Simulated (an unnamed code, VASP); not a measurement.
## Two plane-wave programs on Sb

Contents of INCAR:

```
PREC = Accurate ; ENCUT = 400
EDIFF = 1E-8 ; ISMEAR = -1
SIGMA = 0.05 ; LREAL = False
LASPH = True ; NELM = 120
ALGO = Normal ; ISIF = 2
LWAVE = False ; LCHARG = False
GGA = PS ; LEFG = True
NBANDS = 22 ; GGA_COMPAT = False
```

Contents of KPOINTS:

```
regular mesh
0
Gamma
  9 9 9
```

Contents of POSCAR:

```
Sb
1.0
    2.1683746945      1.2519117136      3.7749435520
   -2.1683746945      1.2519117136      3.7749435520
    0.0000000000     -2.5038234270      3.7749435520
Sb
2
Direct
    0.2336400000      0.2336400000      0.2336400000
    0.7663600000      0.7663600000      0.7663600000
```

Input for the unnamed code:

```yaml
crystal:
  lattice:
    - [2.1683746945, 1.2519117136, 3.774943552]
    - [-2.1683746945, 1.2519117136, 3.774943552]
    - [0.0, -2.503823427, 3.774943552]
  atoms:
    - { symbol: Sb, position: [0.23364, 0.23364, 0.23364] }
    - { symbol: Sb, position: [0.76636, 0.76636, 0.76636] }
kpoints:
  mp_grid: { grid: [9, 9, 9] }
scf:
  occupations: { method: fermi_dirac, width: 0.05 }
hamiltonian:
  xc: pbesol
  pseudopotentials: { kind: paw }
output:
  forces: true
  stress: true
  eigenvalues: true
  efg: { contact_densities: true }
```

Change from the starting cell: volume scaled by 1.025, PAW files.

Alike in both runs: task electric field gradients; functional PBEsol; k mesh 9 × 9 × 9; occupations fermi-dirac, width 0.05 eV; no spin polarisation.

|  | VASP | unnamed code |
| --- | --- | --- |
| version | VASP 6.6.1 | unnamed code |
| potentials or method | VASP PAW PBE potentials, release 64 (Sb_d_GW) | PAW with the unnamed code's default frozen-core files, scalar-relativistic |
| plane-wave cutoff (eV) | 400 | 420 |
| valence electrons in the cell | 30 | 30 |

```tsv
	VASP	unnamed code	unnamed code less VASP
rms of the force components (eV/Å)	0.012	0.012	-0.0006
size of Vzz on the site where it differs most (V/Å²)	45.2	46.6	+1.36
```

VASP's potentials were made for PBE, not for PBEsol. Atom by atom the forces differ by 0.001 eV/Å (rms over components).

Spin-orbit coupling is off throughout.

Cost of the runs:

|  | unnamed code | VASP |
| --- | --- | --- |
| wall time | 6.1 s | not given |
| run on | 1 thread | 1 core |
| processor | Arm Neoverse V2 | Intel Xeon 6975P-C (Granite Rapids) |
| launch command | `dft run input.yaml --threads 1 --pin off --max-ram 3072MiB --backend cpu --events-out ev --progress --plain --runs-dir out` | `mpirun -np 1 vasp_std > vasp.out` |

Each run was timed once on a shared host, so it is rough. A run may also have computed things that aren't shown. The unnamed code was a development build. These times show the scale of the cost.
